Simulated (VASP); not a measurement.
Here is a VASP 6.6.1 calculation.

File INCAR:

```
SYSTEM = CrGe3
PREC = Accurate
ENCUT = 520
EDIFF = 1E-6
ISMEAR = 0
SIGMA = 0.1
LREAL = .FALSE.
LASPH = .TRUE.
NELM = 150
ALGO = Normal
ISIF = 2
LWAVE = .FALSE.
LCHARG = .FALSE.
ISPIN = 2
MAGMOM = 3.8 0 0 0
LORBIT = 11
LMAXMIX = 4
GGA = PE
NBANDS = 39
```

Contents of KPOINTS:

```
Automatic mesh
0
G
  12 12 12
  0 0 0
```

The input POSCAR:

```
CrGe3
1.0
    4.1213733204      0.0000000000      0.0000000000
    0.0000000000      4.1213733204      0.0000000000
    0.0000000000      0.0000000000      4.1213733204
Cr Ge
1 3
Direct
    0.0000000000      0.0000000000      0.0000000000
    0.5000000000      0.5000000000      0.0000000000
    0.5000000000      0.0000000000      0.5000000000
    0.0000000000      0.5000000000      0.5000000000
```

Potentials or basis: VASP PAW PBE potentials, release 64 (Cr_pv, Ge_d).

Command:

```console
$ cat potpaw_PBE.64/Cr_pv/POTCAR potpaw_PBE.64/Ge_d/POTCAR > POTCAR
$ mpirun -np 1 vasp_std > vasp.out
```

Question: Predict the pressure.

Answer: 0.0 GPa.

Question: Estimate the site moments.

Answer: Cr +3.48; Ge -0.03 μB.

Question: Estimate the net moment.

Answer: 3.65 μB per cell.

Caveat: an empty level that is flat over the whole mesh can mark a ghost state of the potentials, or a narrow d or f band.

Timing: the PBE single point behind this (4 atoms in its input) took 2.8 min on one MPI rank of Intel Xeon 6975P-C (Granite Rapids). The machine was shared with other jobs.
